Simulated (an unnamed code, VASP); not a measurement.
**One calculation of AlN, two programs**

INCAR

```
PREC     = Accurate       # precision mode
ENCUT    = 600            # plane-wave cutoff, eV
EDIFF    = 1E-6           # SCF threshold, eV
ISMEAR   = -1             # smearing method
SIGMA    = 0.01           # smearing width, eV
LREAL    = False          # projectors in reciprocal space
LASPH    = True           # aspherical terms in the spheres
NELM     = 120            # most SCF steps
ALGO     = Normal         # electronic algorithm
ISIF     = 2              # what is computed and relaxed
LWAVE    = False          # write WAVECAR
LCHARG   = False          # write CHGCAR
GGA      = CA             # functional
NBANDS   = 11             # bands
GGA_COMPAT= False
```

File KPOINTS:

```
Automatic mesh
0
Gamma
  12 12 12
```

File POSCAR:

```
AlN
1.0
    0.0000000000      1.9977800000      1.9780000000
    1.9977800000      0.0000000000      1.9780000000
    1.9977800000      1.9977800000      0.0000000000
Al N
1 1
Direct
    0.0000000000      0.0000000000      0.0000000000
    0.5000000000      0.5000000000      0.5000000000
```

Input for the unnamed code:

```yaml
crystal:
  lattice:
    - [0.0, 1.99778, 1.978]
    - [1.99778, 0.0, 1.978]
    - [1.99778, 1.99778, 0.0]
  atoms:
    - { symbol: Al, position: [0.0, 0.0, 0.0] }
    - { symbol: "N", position: [0.5, 0.5, 0.5] }
kpoints:
  mp_grid: { grid: [12, 12, 12] }
  band_path:
    path:
      - [0.0, 0.0, 0.0]
      - [0.0, 0.5, 0.5]
      - [0.25, 0.75, 0.5]
      - [0.0, 0.5, 0.0]
      - [0.0, 0.0, 0.0]
      - [0.5, 0.5, 0.0]
      - [0.3775125, 0.6224875, 0.0]
      - [-0.3775125, 0.3775125, 0.0]
      - [0.0, 0.0, 0.0]
    npoints: 5
scf:
  occupations: { method: fermi_dirac, width: 0.01 }
hamiltonian:
  xc: lda
  pseudopotentials: { kind: all_electron, lapw: { basis_error: 0.0005 } }
output:
  forces: true
  stress: true
  eigenvalues: true
```

Change from the starting cell: equal xx and yy strain of +1 %.

Alike in both runs: task single point; functional LDA; k mesh 12 × 12 × 12; occupations fermi-dirac, width 0.01 eV; no spin polarisation.

```csv
,VASP,unnamed code
version,VASP 6.6.1,unnamed code
potentials or method,"VASP PAW LDA potentials, release 64 (Al, N), cutoff 600 eV","all-electron LAPW, scalar-relativistic"
```

VASP gave:

* gap on the k mesh at the Fermi level (eV): 4.82
* pressure (GPa): 6.9
* traceless stress, the component that is largest in VASP (GPa): 2.41

**Question.** Estimate the unnamed code's values.

**Answer.** gap on the k mesh at the Fermi level (eV): 4.81; pressure (GPa): 6.3; traceless stress, the component that is largest in VASP (GPa): 2.36.

LDA's correlation is that of Perdew and Zunger in VASP and of Perdew and Wang (1992) in the unnamed code. The unnamed code ran all-electron here, and VASP with PAW potentials.

Cost of the runs:

|  | unnamed code | VASP |
| --- | --- | --- |
| wall time | 15 s | not given |
| run on | 1 thread | 1 core |
| processor | Arm Neoverse V2 | Intel Xeon 8259CL |
| launch command | `dft run input.yaml --threads 1 --pin off --max-ram 3072MiB --backend cpu --events-out ev --progress --plain --runs-dir out` | `mpirun -np 1 vasp_std > vasp.out` |

Each time is that of a single run on a shared host, so it is rough. A time includes anything else that the run computed. The unnamed code was a development build.
